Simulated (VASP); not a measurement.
# CdS (F-43m) in VASP: single point with LDA

Aim: the single point of CdS with LDA.

Program: VASP 6.6.1. These are calculated values, not measurements. Logs are shortened: lines on timing, memory, paths and dates and some standing lists are left out, and cuts for length are marked.

## (1) The cell of the first run

It takes space group F-43m (No. 216, cubic). The conventional cell has a = 5.833 Å, b = 5.833 Å, c = 5.833 Å, α = 90.00°, β = 90.00°, γ = 90.00°. Cd (site symmetry -43m) has 4 S at 2.53 Å within 3.3 Å. Within 3.3 Å of S (site symmetry -43m) lie 4 Cd at 2.53 Å.

## (2) Single point, LDA, non-collinear spin, zero start, spin-orbit coupling

INCAR

```
PREC     = Accurate       # precision mode
ENCUT    = 500            # plane-wave cutoff, eV
EDIFF    = 1E-6           # SCF threshold, eV
ISMEAR   = -1             # smearing method
SIGMA    = 0.05           # smearing width, eV
LREAL    = F              # projectors in reciprocal space
LASPH    = T              # aspherical terms in the spheres
NELM     = 200            # most SCF steps
ALGO     = Normal         # electronic algorithm
ISIF     = 2              # what is computed and relaxed
LWAVE    = F              # write WAVECAR
LCHARG   = F              # write CHGCAR
LNONCOLLINEAR= T              # non-collinear magnetism
MAGMOM   = 0 0 0 0 0 0    # initial moments
LORBIT   = 11             # projections on sites
LSORBIT  = T              # spin-orbit coupling
GGA_COMPAT= F            
LORBMOM  = T            
NBANDS   = 30             # bands
```

KPOINTS

```
regular mesh
0
Gamma
  5 5 5
```

POSCAR

```
CdS
1.0
    0.0000000000      2.9165000000      2.9165000000
    2.9165000000      0.0000000000      2.9165000000
    2.9165000000      2.9165000000      0.0000000000
Cd S
1 1
Direct
    0.0000000000      0.0000000000      0.0000000000
    0.2500000000      0.2500000000      0.2500000000
```

Potentials or basis: VASP PAW LDA potentials, release 64 (Cd, S).

Run with:

```console
$ cat potpaw_LDA.64/Cd/POTCAR potpaw_LDA.64/S/POTCAR > POTCAR
$ mpirun -np 1 vasp_ncl > vasp.out
```

OUTCAR:

```text
PREC = Accurate
   ENCUT = 500
   EDIFF = 1E-6
   ISMEAR = -1
   LREAL = F
   LASPH = T
   NELM = 200
   ISIF = 2
   LNONCOLLINEAR = T
   LORBIT = 11
   LSORBIT = T

 ion  position               nearest neighbor table
   1  0.000  0.000  0.000-   2 2.53   2 2.53   2 2.53   2 2.53
   2  0.250  0.250  0.250-   1 2.53   1 2.53   1 2.53   1 2.53

  LATTYP: Found a face centered cubic cell.
 ALAT       =     5.8330000000

  Lattice vectors:

 A1 = (   0.0000000000,   2.9165000000,   2.9165000000)
 A2 = (   2.9165000000,   0.0000000000,   2.9165000000)
 A3 = (   2.9165000000,   2.9165000000,   0.0000000000)

Analysis of symmetry for initial positions (statically):
=====================================================================
 Subroutine PRICEL returns:
 Original cell was already a primitive cell.

 Routine SETGRP: Setting up the symmetry group for a
 face centered cubic supercell.

 Subroutine GETGRP returns: Found 24 space group operations
 (whereof 24 operations were pure point group operations)
 out of a pool of 48 trial point group operations.

The static configuration has the point symmetry T_d .

Analysis of symmetry for dynamics (positions and initial velocities):
=====================================================================
 Subroutine PRICEL returns:
 Original cell was already a primitive cell.

 Routine SETGRP: Setting up the symmetry group for a
 face centered cubic supercell.

 Subroutine GETGRP returns: Found 24 space group operations
 (whereof 24 operations were pure point group operations)
 out of a pool of 48 trial point group operations.

The dynamic configuration has the point symmetry T_d .

Analysis of structural, dynamic, and magnetic symmetry:
=====================================================================
 Subroutine PRICEL returns:
 Original cell was already a primitive cell.

 Routine SETGRP: Setting up the symmetry group for a
 face centered cubic supercell.

 Subroutine GETGRP returns: Found 24 space group operations
 (whereof 24 operations were pure point group operations)
 out of a pool of 48 trial point group operations.

The overall configuration has the point symmetry T_d .

 Subroutine INISYM returns: Found 24 space group operations
[... 629 lines left out ...]
      0.00000      0.00000      0.00000         0.000000      0.000000      0.000000
      1.45825      1.45825      1.45825        -0.000000     -0.000000     -0.000000
 -----------------------------------------------------------------------------------
    total drift:                               -0.000000     -0.000000     -0.000000

  FREE ENERGIE OF THE ION-ELECTRON SYSTEM (eV)
  ---------------------------------------------------
  free  energy   TOTEN  =        -7.4187296644 eV

  energy  without entropy=       -7.4187256107  energy(sigma->0) =       -7.41872764

 orbital moment (x)

 # of ion     p       d       tot
 ----------------------------------------
  1        -0.000  -0.000  -0.000
  2         0.000   0.000   0.000
 ----------------------------------------
            0.000  -0.000  -0.000

 orbital moment (y)

 # of ion     p       d       tot
 ----------------------------------------
  1         0.000  -0.000  -0.000
  2        -0.000   0.000  -0.000
 ----------------------------------------
           -0.000  -0.000  -0.000

 orbital moment (z)

 # of ion     p       d       tot
 ----------------------------------------
  1         0.000   0.000   0.000
  2         0.000   0.000   0.000
 ----------------------------------------
            0.000   0.000   0.000

 Spin-Orbit-Coupling matrix elements

 Ion:    1  E_soc:     -0.0601427
 l=   1
     0.0000000    -0.0026848    -0.0026848
    -0.0026848     0.0000000    -0.0026848
    -0.0026848    -0.0026848     0.0000000
 l=   2
     0.0000000    -0.0014985     0.0000000    -0.0014985    -0.0058405
    -0.0014985     0.0000000    -0.0043804    -0.0014985    -0.0014601
     0.0000000    -0.0043804     0.0000000    -0.0043804     0.0000000
    -0.0014985    -0.0014985    -0.0043804     0.0000000    -0.0014601
    -0.0058405    -0.0014601     0.0000000    -0.0014601     0.0000000
 l=   3
     0.0000000     0.0000000     0.0000000     0.0000000     0.0000000     0.0000000     0.0000000
     0.0000000     0.0000000     0.0000000     0.0000000     0.0000000     0.0000000     0.0000000
     0.0000000     0.0000000     0.0000000     0.0000000     0.0000000     0.0000000     0.0000000
     0.0000000     0.0000000     0.0000000     0.0000000     0.0000000     0.0000000     0.0000000
     0.0000000     0.0000000     0.0000000     0.0000000     0.0000000     0.0000000     0.0000000
     0.0000000     0.0000000     0.0000000     0.0000000     0.0000000     0.0000000     0.0000000
     0.0000000     0.0000000     0.0000000     0.0000000     0.0000000     0.0000000     0.0000000

 Ion:    2  E_soc:     -0.0022485
 l=   1
     0.0000000    -0.0003748    -0.0003748
    -0.0003748     0.0000000    -0.0003748
    -0.0003748    -0.0003748     0.0000000
 l=   2
     0.0000000     0.0000000     0.0000000     0.0000000     0.0000000
     0.0000000     0.0000000     0.0000000     0.0000000     0.0000000
     0.0000000     0.0000000     0.0000000     0.0000000     0.0000000
     0.0000000     0.0000000     0.0000000     0.0000000     0.0000000
     0.0000000     0.0000000     0.0000000     0.0000000     0.0000000
 l=   3
     0.0000000     0.0000000     0.0000000     0.0000000     0.0000000     0.0000000     0.0000000
     0.0000000     0.0000000     0.0000000     0.0000000     0.0000000     0.0000000     0.0000000
     0.0000000     0.0000000     0.0000000     0.0000000     0.0000000     0.0000000     0.0000000
     0.0000000     0.0000000     0.0000000     0.0000000     0.0000000     0.0000000     0.0000000
     0.0000000     0.0000000     0.0000000     0.0000000     0.0000000     0.0000000     0.0000000
     0.0000000     0.0000000     0.0000000     0.0000000     0.0000000     0.0000000     0.0000000
     0.0000000     0.0000000     0.0000000     0.0000000     0.0000000     0.0000000     0.0000000

 total charge

# of ion       s       p       d       tot
------------------------------------------
    1        0.440   0.335   9.553  10.328
    2        1.322   2.377   0.000   3.699
--------------------------------------------------
tot          1.762   2.712   9.553  14.028

 magnetization (x)

# of ion       s       p       d       tot
------------------------------------------
    1        0.000   0.000  -0.000   0.000
    2       -0.000  -0.000   0.000  -0.000
--------------------------------------------------
tot         -0.000  -0.000  -0.000  -0.000

 magnetization (y)

# of ion       s       p       d       tot
------------------------------------------
    1       -0.000   0.000   0.000   0.000
    2        0.000   0.000   0.000   0.000
--------------------------------------------------
tot         -0.000   0.000   0.000   0.000

 magnetization (z)

# of ion       s       p       d       tot
------------------------------------------
    1        0.000   0.000   0.000   0.000
    2       -0.000  -0.000   0.000  -0.000
--------------------------------------------------
tot          0.000   0.000   0.000   0.000
```

OSZICAR:

```text
N       E                     dE             d eps       ncg     rms          rms(c)
DAV:   1     0.123417087879E+03    0.12342E+03   -0.84812E+03   848   0.107E+03
DAV:   2    -0.133062786168E+01   -0.12475E+03   -0.11823E+03   926   0.285E+02
DAV:   3    -0.787776517410E+01   -0.65471E+01   -0.65018E+01   992   0.679E+01
DAV:   4    -0.793761906040E+01   -0.59854E-01   -0.59833E-01   956   0.621E+00
DAV:   5    -0.793852268803E+01   -0.90363E-03   -0.90361E-03  1026   0.741E-01    0.823E+00
DAV:   6    -0.744538209851E+01    0.49314E+00   -0.66102E-01  1138   0.126E+01    0.639E+00
DAV:   7    -0.742523580150E+01    0.20146E-01   -0.23541E-01   942   0.359E+00    0.312E+00
DAV:   8    -0.741991530141E+01    0.53205E-02   -0.29129E-02   942   0.219E+00    0.405E-01
DAV:   9    -0.741870266718E+01    0.12126E-02   -0.33614E-03  1016   0.985E-01    0.204E-01
DAV:  10    -0.741874614644E+01   -0.43479E-04   -0.54219E-04   972   0.188E-01    0.652E-02
DAV:  11    -0.741873641890E+01    0.97275E-05   -0.19126E-04  1046   0.191E-01    0.432E-02
DAV:  12    -0.741872947736E+01    0.69415E-05   -0.31104E-05   946   0.763E-02    0.801E-03
DAV:  13    -0.741872966438E+01   -0.18702E-06   -0.28725E-06   930   0.120E-02
   1 F= -.74187297E+01 E0= -.74187276E+01  d E =-.405366E-05  mag=     0.0000     0.0000     0.0000
```

stdout:

```text
POSCAR found type information on POSCAR CdS
 POSCAR found :  2 types and       2 ions
 scaLAPACK will be used
 LDA part: xc-table for (Slater(with rela. corr.)+CA(PZ))
 , standard interpolation
 POSCAR, INCAR and KPOINTS ok, starting setup
 FFT: planning ... GRIDC
 FFT: planning ... GRID_SOFT
 FFT: planning ... GRID
 WAVECAR not read
 entering main loop
```

Wall time 40 s (1 thread of Intel Xeon (Emerald Rapids), shared host); peak memory 0.24 GiB.

Results:

* Free energy: -7.4187 eV
* Pressure: -2.0 GPa
* Net moment: 0.00 μB per cell
* Valence electrons inside the program's atomic spheres: Cd 10.33; S 3.70

Moments on the atoms (μB; x, y, z):
```
Cd  0.00 0.00 0.00
S   0.00 0.00 0.00
```

Caveat: the k points lie up to 0.37 Å⁻¹ apart.
